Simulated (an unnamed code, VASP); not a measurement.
**One calculation of Si, two programs**

```
Si
1.0
     0.00000    2.72185    2.72185
     2.72185    0.00000    2.72185
     2.72185    2.72185    0.00000
Si
2
Direct
  0.00000 0.00000 0.00000
  0.25000 0.25000 0.25000
```

Alike in both runs: task relaxation of cell and atoms; functional PBEsol; k mesh 8 × 8 × 8; occupations gaussian, width 0.02 eV; no spin polarisation.

|  | VASP | unnamed code |
| --- | --- | --- |
| version | VASP 6.6.1 | unnamed code |
| potentials or method | VASP PAW PBE potentials, release 64 (Si) | scalar-relativistic, plane waves, PAW |
| plane-wave cutoff (eV) | 500 | 420 |
| valence electrons in the cell | 8 | 8 |

The unnamed code gave:

| Property | Result |
| --- | --- |
| gap on the k mesh at the Fermi level, each at its own relaxed structure (eV) | 0.51 |
| relaxed volume (Å³/atom) | 20.06 |
| relaxed length of the cell vector where the two differ most in proportion (Å) | 3.842 |

Task: Estimate VASP's values.

Result: gap on the k mesh at the Fermi level, each at its own relaxed structure (eV): 0.51; relaxed volume (Å³/atom): 20.08; relaxed length of the cell vector where the two differ most in proportion (Å): 3.844.

VASP's potentials were made for PBE, not for PBEsol.

Run times:

- unnamed code: 9.2 s of wall time on 4 threads of an Intel Xeon at 2.5 GHz (Skylake/Cascade Lake), started by `dft run input.yaml --threads 4 --pin off --max-ram 8192MiB --backend cpu --events-out ev --progress --plain --runs-dir out`.

Each run was timed once on a host shared with other jobs, which can slow it. The unnamed code's time covers its whole relaxation, of 4 steps. The unnamed code was a development build.
